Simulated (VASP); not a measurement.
# LiBr (Fm-3m) in VASP: further runs

LiBr is run at these levels: PBEsol; tasks: single point.

Everything below comes from runs of VASP 6.6.1. Logs are shortened: lines on timing, memory, paths and dates and some standing lists are left out, and cuts for length are marked.

**1. The cell of the first run**

It takes space group Fm-3m (No. 225, cubic). The conventional cell has a = 5.264 Å, b = 5.264 Å, c = 5.264 Å, α = 90.00°, β = 90.00°, γ = 90.00°. Within 3.5 Å of Li (site symmetry m-3m) lie 6 Br at 2.63 Å. Within 3.5 Å of Br (site symmetry m-3m) lie 6 Li at 2.63 Å.

**2. Single point, PBEsol (18.23 Å³/atom)**

INCAR

```
SYSTEM = LiBr
ALGO = Normal
EDIFF = 1E-6
ENCUT = 750
GGA = PS
GGA_COMPAT = .False.
ISIF = 2
ISMEAR = 0
LASPH = .True.
LCHARG = .False.
LREAL = .False.
LWAVE = .False.
NBANDS = 12
NELM = 120
PREC = Accurate
SIGMA = 0.05
```

KPOINTS

```
k-points
0
Gamma
  8 8 8
  0 0 0
```

POSCAR

```
LiBr
1.0
    0.0000000000      2.6319528451      2.6319528451
    2.6319528451      0.0000000000      2.6319528451
    2.6319528451      2.6319528451      0.0000000000
Li Br
1 1
Direct
    0.0000000000      0.0000000000      0.0000000000
    0.5000000000      0.5000000000      0.5000000000
```

Potentials or basis: VASP PAW PBE potentials, release 64 (Li_sv, Br).

Started as:

```console
cat potpaw_PBE.64/Li_sv/POTCAR potpaw_PBE.64/Br/POTCAR > POTCAR
mpirun -np 1 vasp_std > vasp.out
```

OUTCAR:

```text
SYSTEM = LiBr
   EDIFF = 1E-6
   ENCUT = 750
   GGA = PS
   ISIF = 2
   ISMEAR = 0
   LASPH = .True.
   LREAL = .False.
   NELM = 120
   PREC = Accurate

 ion  position               nearest neighbor table
   1  0.000  0.000  0.000-   2 2.63   2 2.63   2 2.63   2 2.63   2 2.63   2 2.63
   2  0.500  0.500  0.500-   1 2.63   1 2.63   1 2.63   1 2.63   1 2.63   1 2.63

  LATTYP: Found a face centered cubic cell.
 ALAT       =     5.2639056902

  Lattice vectors:

 A1 = (   0.0000000000,   2.6319528451,   2.6319528451)
 A2 = (   2.6319528451,   0.0000000000,   2.6319528451)
 A3 = (   2.6319528451,   2.6319528451,   0.0000000000)

Analysis of symmetry for initial positions (statically):
=====================================================================
 Subroutine PRICEL returns:
 Original cell was already a primitive cell.

 Routine SETGRP: Setting up the symmetry group for a
 face centered cubic supercell.

 Subroutine GETGRP returns: Found 48 space group operations
 (whereof 48 operations were pure point group operations)
 out of a pool of 48 trial point group operations.

The static configuration has the point symmetry O_h .

Analysis of symmetry for dynamics (positions and initial velocities):
=====================================================================
 Subroutine PRICEL returns:
 Original cell was already a primitive cell.

 Routine SETGRP: Setting up the symmetry group for a
 face centered cubic supercell.

 Subroutine GETGRP returns: Found 48 space group operations
 (whereof 48 operations were pure point group operations)
 out of a pool of 48 trial point group operations.

The dynamic configuration has the point symmetry O_h .

 Subroutine INISYM returns: Found 48 space group operations
 (whereof 48 operations are pure point group operations),
 and found     1 'primitive' translations

----------------------------------------------------------------------------------------

                                     Primitive cell

  volume of cell :      36.4640

  direct lattice vectors                    reciprocal lattice vectors
     0.000000000  2.631952845  2.631952845    -0.189973008  0.189973008  0.189973008
     2.631952845  0.000000000  2.631952845     0.189973008 -0.189973008  0.189973008
     2.631952845  2.631952845  0.000000000     0.189973008  0.189973008 -0.189973008

  length of vectors
     3.722143409  3.722143409  3.722143409     0.329042903  0.329042903  0.329042903

  position of ions in fractional coordinates (direct lattice)
     0.000000000  0.000000000  0.000000000
     0.500000000  0.500000000  0.500000000

  ion indices of the primitive-cell ions
   primitive index   ion index
                 1           1
                 2           2

----------------------------------------------------------------------------------------

 KPOINTS: k-points

Automatic generation of k-mesh.
 Grid dimensions read from file:
 generate k-points for:    8    8    8

 Generating k-lattice:

  Cartesian coordinates                     Fractional coordinates (reciprocal lattice)
    -0.023746626  0.023746626  0.023746626     0.125000000  0.000000000  0.000000000
     0.023746626 -0.023746626  0.023746626     0.000000000  0.125000000  0.000000000
     0.023746626  0.023746626 -0.023746626     0.000000000  0.000000000  0.125000000

  Length of vectors
     0.041130363  0.041130363  0.041130363

  Shift w.r.t. Gamma in fractional coordinates (k-lattice)
     0.000000000  0.000000000  0.000000000

 Subroutine IBZKPT returns following result:
 ===========================================

 Found     29 irreducible k-points:

 Following reciprocal coordinates:
            Coordinates               Weight
  0.000000  0.000000  0.000000      1.000000
  0.125000  0.000000  0.000000      8.000000
  0.250000  0.000000  0.000000      8.000000
  0.375000  0.000000  0.000000      8.000000
  0.500000  0.000000  0.000000      4.000000
  0.125000  0.125000  0.000000      6.000000
[... 16 lines left out ...]
  0.500000  0.250000  0.125000     48.000000
 -0.375000  0.250000  0.125000     24.000000
 [... further k-points ...]
   k-points           NKPTS =     29   k-points in BZ     NKDIM =     29   number of bands    NBANDS=     12
   number of dos      NEDOS =    301   number of ions     NIONS =      2
   total plane-waves  NPLWV =  46656
   dimension x,y,z NGX =    36 NGY =   36 NGZ =   36
   dimension x,y,z NGXF=    72 NGYF=   72 NGZF=   72
   ions per type =               1   1
   NGX,Y,Z   is equivalent  to a cutoff of  16.08, 16.08, 16.08 a.u.
   NGXF,Y,Z  is equivalent  to a cutoff of  32.16, 32.16, 32.16 a.u.
 SYSTEM =  LiBr
   PREC   = accura    normal or accurate (medium, high low for compatibility)
   ISTART =      0    job   : 0-new  1-cont  2-samecut
   ICHARG =      2    charge: 1-file 2-atom 10-const
   ISPIN  =      1    spin polarized calculation?
   LNONCOLLINEAR =      F non collinear calculations
   LSORBIT =      F    spin-orbit coupling
   LASPH  =      T    aspherical Exc in radial PAW
   ENCUT  =  750.0 eV  55.12 Ry    7.42 a.u.   8.31  8.31  8.31*2*pi/ulx,y,z
   NELM   =    120;   NELMIN=  2; NELMDL= -5     # of ELM steps
   EDIFF  = 0.1E-05   stopping-criterion for ELM
   LREAL  =      F    real-space projection
   EDIFFG = 0.1E-04   stopping-criterion for IOM
   NSW    =      0    number of steps for IOM
   IBRION =     -1    ionic relax: 0-MD 1-quasi-New 2-CG
   NFREE  =      0    steps in history (QN), initial steepest desc. (CG)
   ISIF   =      2    stress and relaxation
   ISYM   =      2    0-nonsym 1-usesym 2-fastsym
   POTIM  = 0.5000    time-step for ionic-motion
   TEBEG  =    0.0;   TEEND  =   0.0 temperature during run
   PSTRESS=    0.0 pullay stress
   NELECT =      10.0000    total number of electrons
   NUPDOWN=      -1.0000    fix difference up-down
   EMIN   =  10.00;   EMAX   =-10.00  energy-range for DOS
   EFERMI =   0.00;   METHOD = LEGACY
   ISMEAR =     0;   SIGMA  =   0.05  broadening in eV -4-tet -1-fermi 0-gaus
   EFERMI_NEDOS =   21; number of points for ismear=-14 and -15
   IALGO  =     38    algorithm
   IMIX   =      4    mixing-type and parameters
     AMIX     =   0.40;   BMIX     =  1.00
     AMIX_MAG =   1.60;   BMIX_MAG =  1.00
  volume/ion in A,a.u.               =      18.23       123.04
  Fermi-wavevector in a.u.,A,eV,Ry     =   1.063621  2.009951 15.392117  1.131289
  Thomas-Fermi vector in A             =   2.199112
   LORBIT       =      0    0 simple, 1 ext, 2 COOP (PROOUT), +10 PAW based schemes
   GGA     = PS    functional components
   LHFCALC =     F    Hartree Fock is set to
   AEXX    =    0.0000 exact exchange contribution
   IVDW    =     0    specifies the selected vdW correction
   LEPSILON=     F    determine dielectric tensor
   LRPA    =     F    only Hartree local field effects (RPA)
 non-spin polarized calculation
 Gauss-broadening in eV      SIGMA  =   0.05
  energy-cutoff  :      750.00
  volume of cell :       36.46
 maximum number of plane-waves:      1727
 NGX is ok and might be reduce to    36
   NGX = 17   NGY = 17   NGZ = 17

 number of electron      10.0000000 magnetization

 number of electron       9.9999999 magnetization

 Free energy of the ion-electron system (eV)
  ---------------------------------------------------
  ext. energy  EPLUGINS =         0.00000000
  ---------------------------------------------------
  free energy    TOTEN  =        -6.90885303 eV

  energy without entropy =       -6.90885303  energy(sigma->0) =       -6.90885303

 E-fermi :   1.6362     XC(G=0):  -9.1474

 val. band max:        1.2374462001   @ k =   0.0000   0.0000   0.0000
 cond. band min:       6.6387991701   @ k =   0.0000   0.0000   0.0000
 fundamental gap:      5.4013529700
 Fermi energy:         1.6362201382

 k-point     1 :       0.0000    0.0000    0.0000
  band No.  band energies     occupation
      1     -42.2828      2.00000
      2     -12.7277      2.00000
      3       1.2374      2.00000
      4       1.2374      2.00000
      5       1.2374      2.00000
      6       6.6388      0.00000
      7      11.7076      0.00000
      8      11.7076      0.00000
      9      11.7076      0.00000
     10      13.9614      0.00000
     11      13.9614      0.00000
     12      13.9614      0.00000

 k-point     2 :       0.1250    0.0000    0.0000
  band No.  band energies     occupation
      1     -42.2824      2.00000
      2     -12.6416      2.00000
      3       0.5186      2.00000
      4       1.1823      2.00000
      5       1.1823      2.00000
      6       7.1824      0.00000
      7      11.0105      0.00000
      8      11.6302      0.00000
      9      11.6302      0.00000
     10      12.8303      0.00000
     11      12.8303      0.00000
     12      14.3053      0.00000

 k-point     3 :       0.2500    0.0000    0.0000
  band No.  band energies     occupation
      1     -42.2816      2.00000
      2     -12.4203      2.00000
      3      -0.8141      2.00000
      4       1.0586      2.00000
      5       1.0586      2.00000
      6       7.4026      0.00000
      7      10.4599      0.00000
      8      10.4599      0.00000
      9      11.4253      0.00000
     10      13.7959      0.00000
     11      13.7959      0.00000
     12      14.7201      0.00000
[... 286 lines left out ...]
 k-point    23 :       0.5000    0.2500    0.1250
  band No.  band energies     occupation
      1     -42.2803      2.00000
      2     -12.0276      2.00000
      3      -1.7001      2.00000
      4      -0.3667      2.00000
      5       0.5724      2.00000
      6       8.5635      0.00000
      7       9.2225      0.00000
      8      10.5072      0.00000
      9      11.8316      0.00000
     10      14.4784      0.00000
     11      17.2405      0.00000
     12      17.7515      0.00000

 k-point    24 :      -0.3750    0.2500    0.1250
  band No.  band energies     occupation
      1     -42.2801      2.00000
      2     -11.9344      2.00000
      3      -1.9839      2.00000
      4      -0.4840      2.00000
      5       0.4547      2.00000
      6       8.3496      0.00000
      7       9.1969      0.00000
      8      10.6610      0.00000
      9      12.5958      0.00000
     10      15.2301      0.00000
     11      15.9084      0.00000
     12      18.6022      0.00000

 [... further k-points ...]

------------------------ aborting loop because EDIFF is reached ----------------------------------------

  FORCE on cell =-STRESS in cart. coord.  units (eV):
  Direction    XX          YY          ZZ          XY          YZ          ZX
  --------------------------------------------------------------------------------------
  -------------------------------------------------------------------------------------
  Total        0.6476632      0.6476632      0.6476632      0.0000000      0.0000000     -0.0000000
  in kB       28.4574199     28.4574199     28.4574199      0.0000000      0.0000000     -0.0000000
  external PRESSURE =      28.4574199 kB  Pullay stress =       0.0000000 kB

 VOLUME and BASIS-vectors are now :
 -----------------------------------------------------------------------------
  energy-cutoff  :      750.00
  volume of cell :       36.46
      direct lattice vectors                 reciprocal lattice vectors
     0.000000000  2.631952845  2.631952845    -0.189973008  0.189973008  0.189973008
     2.631952845  0.000000000  2.631952845     0.189973008 -0.189973008  0.189973008
     2.631952845  2.631952845  0.000000000     0.189973008  0.189973008 -0.189973008

 POSITION                                       TOTAL-FORCE (eV/Angst)
 -----------------------------------------------------------------------------------
      0.00000      0.00000      0.00000        -0.000000     -0.000000     -0.000000
      2.63195      2.63195      2.63195         0.000000      0.000000      0.000000
 -----------------------------------------------------------------------------------
    total drift:                                0.000000      0.000000      0.000000

  FREE ENERGIE OF THE ION-ELECTRON SYSTEM (eV)
  ---------------------------------------------------
  free  energy   TOTEN  =        -6.9088530254 eV

  energy  without entropy=       -6.9088530254  energy(sigma->0) =       -6.90885303
```

It took 11 s on 1 thread of Intel Xeon Platinum 8488C (Sapphire Rapids), shared host; peak memory 0.2 GiB.

What came out:

```
Free energy            : -6.9089 eV
Pressure               : 2.8 GPa
Band gap on the k mesh : 5.40 eV
```

Caveat: the PAW data sets were made with another functional, which shifts forces and pressure a little. Expect the measured gap to be larger: semilocal functionals such as PBEsol lack the derivative discontinuity.

**3. Single point, PBEsol (19.03 Å³/atom)**

This run uses another cell than the first one, of 19.03 Å³/atom.

INCAR

```
  PREC = Accurate
  ENCUT = 750
  EDIFF = 1E-6
  ISMEAR = 0
  SIGMA = 0.05
  LREAL = False
  LASPH = True
  NELM = 120
  ALGO = Normal
  ISIF = 2
  LWAVE = False
  LCHARG = True
  GGA = PS
  LELF = True
  LVHAR = True
  NBANDS = 12
  GGA_COMPAT = False
```

KPOINTS

```
Automatic mesh
0
Gamma
  8 8 8
```

POSCAR

```
LiBr
1.0
    0.0000000000      2.6695714874      2.6695714874
    2.6695714874      0.0000000000      2.6695714874
    2.6695714874      2.6695714874      0.0000000000
Li Br
1 1
Direct
    0.0000000000      0.0000000000      0.0000000000
    0.5000000000      0.5000000000      0.5000000000
```

Potentials or basis: VASP PAW PBE potentials, release 64 (Li_sv, Br).

Started as:

```console
cat potpaw_PBE.64/Li_sv/POTCAR potpaw_PBE.64/Br/POTCAR > POTCAR
mpirun -np 1 vasp_std > vasp.out
```

Run time: 12 s. Hardware: 1 thread of Intel Xeon Platinum 8488C (Sapphire Rapids), shared host; peak memory 0.21 GiB.

The run converged. Its results:

```yaml
Free_energy: -6.9292 eV
Pressure: 1.2 GPa
Band_gap_on_the_k_mesh: 5.18 eV
```

Levels at points of the mesh, in eV from the valence-band top:
| k point | band 3 | band 4 | band 5 | band 6 | band 7 | band 8 |
| --- | --- | --- | --- | --- | --- | --- |
| (0.00, 0.00, 0.00) | 0.00 | 0.00 | 0.00 | 5.18 | 10.45 | 10.45 |
| (0.50, 0.00, 0.00) | -3.33 | -0.31 | -0.31 | 5.50 | 8.03 | 8.03 |
| (0.50, 0.50, 0.00) | -3.37 | -1.35 | -1.35 | 6.28 | 6.78 | 12.25 |

Caveat: the PAW data sets were made with another functional, which shifts forces and pressure a little.

(Part 1 of 2 ends here.)
